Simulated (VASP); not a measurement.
Here is a VASP 6.6.1 calculation.

File INCAR:

```
SYSTEM = YN
  ALGO = Normal
  EDIFF = 1E-6
  ENCUT = 600
  GGA = PE
  GGA_COMPAT = .FALSE.
  ISIF = 2
  ISMEAR = 0
  LASPH = .TRUE.
  LCHARG = .TRUE.
  LELF = .TRUE.
  LREAL = .FALSE.
  LVHAR = .TRUE.
  LWAVE = .FALSE.
  NBANDS = 15
  NELM = 120
  PREC = Accurate
  SIGMA = 0.01
```

The input KPOINTS:

```
k-points
0
G
  12 12 12
  0 0 0
```

POSCAR

```
YN
1.0
    0.0000000000      2.5321124516      2.5321124516
    2.5321124516      0.0000000000      2.5321124516
    2.5321124516      2.5321124516      0.0000000000
Y N
1 1
Direct
    0.0000000000      0.0000000000      0.0000000000
    0.5000000000      0.5000000000      0.5000000000
```

Potentials or basis: VASP PAW PBE potentials, release 64 (Y_sv, N).

Command:

```sh
$ cat potpaw_PBE.64/Y_sv/POTCAR potpaw_PBE.64/N/POTCAR > POTCAR
$ mpirun -np 1 vasp_std > vasp.out
```

**Question.** Estimate the pressure.

**Answer.** -12.6 GPa.

**Question.** Predict the band gap on the k mesh.

**Answer.** 0.35 eV (least direct gap 0.80 eV).

Caveat: the cell stands under tension; semilocal functionals underestimate gaps, and a narrow one can read as zero. A k mesh can miss the band edges.

The PBE single point behind this (2 atoms in its input) took 22 s of wall time on one MPI rank of Intel Xeon 6975P-C (Granite Rapids). The host was shared, so the time is rough.
